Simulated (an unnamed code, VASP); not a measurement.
# Si4PI: VASP beside the unnamed code

The input INCAR:

```
ALGO = Normal
EDIFF = 1E-6
ENCUT = 520
GGA = PE
ISIF = 2
ISMEAR = 0
LASPH = T
LCHARG = F
LREAL = F
LWAVE = F
NBANDS = 23
NELM = 80
PREC = Accurate
SIGMA = 0.1
```

Contents of KPOINTS:

```
k-points
0
Gamma
  3 3 4
```

The input POSCAR:

```
Si4PI
1.0
    5.8549326900      0.0000000000      0.0000000000
   -2.9274663500      5.0705204500      0.0000000000
    0.0000000000      0.0000000000      4.4926537000
Si P I
4 1 1
Direct
    0.6666666700      0.3333333300      0.0000000000
    0.9963070200      0.4981535100      0.5000000000
    0.5018464900      0.4981535100      0.5000000000
    0.5018464900      0.0036929800      0.5000000000
    0.3333333300      0.6666666700      0.0000000000
    0.0000000000      0.0000000000      0.0000000000
```

Input for the unnamed code:

```yaml
crystal:
  lattice:
    - [5.85493269, 0.0, 0.0]
    - [-2.92746635, 5.07052045, 0.0]
    - [0.0, 0.0, 4.4926537]
  atoms:
    - { symbol: Si, position: [0.66666667, 0.33333333, 0.0] }
    - { symbol: Si, position: [0.99630702, 0.49815351, 0.5] }
    - { symbol: Si, position: [0.50184649, 0.49815351, 0.5] }
    - { symbol: Si, position: [0.50184649, 0.00369298, 0.5] }
    - { symbol: P, position: [0.33333333, 0.66666667, 0.0] }
    - { symbol: I, position: [0.0, 0.0, 0.0] }
basis:
  ecutwfc: 420
kpoints:
  mp_grid: { grid: [3, 3, 4] }
hamiltonian:
  xc: pbe
scf:
  occupations: { method: gaussian, width: 0.1 }
  lower_state_search: "off"
output:
  forces: true
  stress: true
  eigenvalues: true
```

Change from the starting cell: species swapped into the TmAlNi4 type (P-6m2, No. 187).

Alike in both runs: task single point; functional PBE; k mesh 3 × 3 × 4; occupations gaussian, width 0.1 eV; no spin polarisation.

|  | VASP | unnamed code |
| --- | --- | --- |
| version | VASP 6.6.1 | unnamed code |
| potentials or method | VASP PAW PBE potentials, release 64 (Si, P, I) | scalar-relativistic, plane waves, PAW |
| plane-wave cutoff (eV) | 520 | 420 |
| valence electrons in the cell | 28 | 38 |

|  | VASP | unnamed code | unnamed code less VASP |
| --- | --- | --- | --- |
| gap on the k mesh at the Fermi level (eV) | none | none | - |
| pressure (GPa) | -7.6 | -7.6 | +0.02 |
| traceless stress, the component that is largest in VASP (GPa) | -1.65 | -1.64 | +0.001 |
| rms of the force components (eV/Å) | 0.155 | 0.155 | 0.0000 |

Atom by atom the forces differ by 0.000 eV/Å (rms over components). A gap of «none» marks a metal or a gap that the smearing closes. VASP's potentials hold 28 valence electrons a cell and the unnamed code's 38, so a difference there can come from the potentials and not from the codes.

The k mesh is coarse, so the values compare programs but aren't converged. Spin-orbit coupling is off throughout.

How long it took:

|  | VASP | unnamed code |
| --- | --- | --- |
| wall time | not given | 6.6 s |
| run on | 1 core | 1 thread |
| processor | Intel Xeon Platinum 8259CL (Skylake/Cascade Lake) | Arm Neoverse N1 |
| launch command | `mpirun -np 1 vasp_std > vasp.out` | `dft run input.yaml --threads 1 --pin off --max-ram 2560MiB --backend cpu --events-out ev --progress --plain --runs-dir out` |

Each run was timed once on a shared host, so it is rough. A time includes anything else that the run computed. The unnamed code was a development build.
